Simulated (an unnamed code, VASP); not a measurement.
# Two plane-wave programs on Cu

```
Cu
1.0
    -1.47399    1.47399    1.36001
     1.47399   -1.47399    1.36001
     1.41619    1.41619   -1.36001
Cu
1
Direct
  0.00000 0.00000 0.00000
```

Change from the starting cell: strain -0.0400 x Voigt [0, 0, 0, 0, 0, 1], atoms carried along.

Alike in both runs: task single point; functional PBEsol; k mesh 30 × 30 × 30; occupations gaussian, width 0.15 eV; no spin polarisation.

```csv
,VASP,unnamed code
version,VASP 6.6.1,unnamed code
potentials or method,"VASP PAW PBE potentials, release 64 (Cu)","scalar-relativistic, plane waves, PAW"
plane-wave cutoff (eV),520,420
valence electrons in the cell,11,19
```

VASP gave:

| Quantity | Value |
| --- | --- |
| gap on the k mesh at the Fermi level (eV) | none |
| pressure (GPa) | 1.2 |
| traceless stress, the component that is largest in VASP (GPa) | 4.88 |

Task: What did the unnamed code give for the same quantities?

Result: gap on the k mesh at the Fermi level (eV): none; pressure (GPa): 0.4; traceless stress, the component that is largest in VASP (GPa): 4.92.

VASP's potentials were made for PBE, not for PBEsol. A gap of «none» marks a metal or a gap that the smearing closes. VASP's potentials hold 11 valence electrons a cell and the unnamed code's 19, so a difference there can come from the potentials and not from the codes.

Time and hardware:

- unnamed code: 37 s of wall time on 1 thread of an Arm Neoverse V1, started by `dft run input.yaml --threads 1 --pin off --max-ram 2560MiB --backend cpu --events-out ev --progress --plain --runs-dir out`.

Each time is that of a single run on a shared host, so it is rough. A run may also have computed things that aren't shown. The unnamed code was a development build.
